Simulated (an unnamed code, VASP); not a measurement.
## Two plane-wave programs on Be2C

```
Be C
1.0
     0.00000    2.16500    2.16500
     2.16500    0.00000    2.16500
     2.16500    2.16500    0.00000
Be C
2 1
Direct
  0.26039 0.23961 0.26039
  0.75000 0.75000 0.75000
  0.00000 0.00000 0.00000
```

Change from the starting cell: one atom moved.

Alike in both runs: task single point; functional PBEsol; k mesh 12 × 12 × 12; occupations gaussian, width 0.02 eV; no spin polarisation.

|  | VASP | unnamed code |
| --- | --- | --- |
| version | VASP 6.6.1 | unnamed code |
| potentials or method | VASP PAW PBE potentials, release 64 (Be, C) | scalar-relativistic, plane waves, PAW |
| plane-wave cutoff (eV) | 600 | 420 |
| valence electrons in the cell | 8 | 8 |

VASP gave:

* gap on the k mesh at the Fermi level (eV): 0.93
* least direct gap on the mesh (eV): 3.96
* pressure (GPa): -2.0
* traceless stress, the component that is largest in VASP (GPa): 0.59
* rms of the force components (eV/Å): 0.199

**Question.** Which values does the unnamed code return?

**Answer.** gap on the k mesh at the Fermi level (eV): 0.94; least direct gap on the mesh (eV): 3.96; pressure (GPa): -2.5; traceless stress, the component that is largest in VASP (GPa): 0.64; rms of the force components (eV/Å): 0.198.

VASP's potentials were made for PBE, not for PBEsol. Atom by atom the forces differ by 0.002 eV/Å (rms over components).

Time and hardware:

|  | VASP | unnamed code |
| --- | --- | --- |
| wall time | not given | 8.6 s |
| run on | 1 core | 1 thread |
| processor | Intel Xeon 8259CL | not recorded |
| launch command | `mpirun -np 1 vasp_std > vasp.out` | `dft run input.yaml --threads 1 --pin off --max-ram 1331MiB --backend cpu --events-out ev --progress --plain --runs-dir out` |

Each run was timed once on a shared host, so it is rough. A run may also have computed things that aren't shown. The unnamed code was a development build. These times show the scale of the cost.
